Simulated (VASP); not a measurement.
Input of a VASP 6.6.1 run:

INCAR

```
PREC     = Accurate       # precision mode
ENCUT    = 600            # plane-wave cutoff, eV
EDIFF    = 1E-8           # SCF threshold, eV
ISMEAR   = 0              # smearing method
SIGMA    = 0.01           # smearing width, eV
LREAL    = False          # projectors in reciprocal space
LASPH    = True           # aspherical terms in the spheres
NELM     = 80             # most SCF steps
ALGO     = Normal         # electronic algorithm
ISIF     = 3              # what is computed and relaxed
LWAVE    = False          # write WAVECAR
LCHARG   = True           # write CHGCAR
GGA      = CA             # functional
IBRION   = 6              # ionic algorithm
NFREE    = 2            
POTIM    = 0.015          # step
NSW      = 1              # ionic steps
```

KPOINTS

```
regular mesh
0
Gamma
  6 6 6
```

The input POSCAR:

```
CuI
1.0
    0.0000000000      3.0315000000      3.0315000000
    3.0315000000      0.0000000000      3.0315000000
    3.0315000000      3.0315000000      0.0000000000
I Cu
1 1
Direct
    0.0000000000      0.0000000000      0.0000000000
    0.7500000000      0.7500000000      0.7500000000
```

Potentials or basis: VASP PAW LDA potentials, release 64 (I, Cu).

Run with:

```bash
$ cat potpaw_LDA.64/I/POTCAR potpaw_LDA.64/Cu/POTCAR > POTCAR
$ mpirun -np 1 vasp_std > vasp.out
```

(1) Estimate the elastic constants C11, C12, C44.

(2) What does it give for the Voigt bulk modulus?

(3) What does it give for the highest phonon frequency at Γ, LO-TO splitting left out?

## Answers

(1) 48, 25, 25 GPa.

(2) 33 GPa.

(3) 116 cm⁻¹.

Note on the elastic constants: the cell is under a tension of 4.3 GPa (a pressure of −4.3 GPa), the mean of the first three numbers on the first "in kB" line of OUTCAR. By convention, VASP's IBRION = 6 tables give the curvature of the energy in logarithmic strain, while the moduli and stability follow from the slopes of stress against strain. In a stressed cell the two differ by the pressure in the nine constants of the upper-left block (C11, C12, …, C33). So 4.3 GPa was taken from those nine, and the others, such as C44, are unchanged. That makes C11 48 GPa in place of 52, and the Voigt bulk modulus 33 GPa in place of 37.

Caveat: the cell is under stress, which shifts elastic constants.

Timing: the LDA elastic-constant run behind this (2 atoms in its input) took 10 min of wall time on one MPI rank of Intel Xeon Platinum 8259CL (Skylake/Cascade Lake). The host was shared with other jobs.
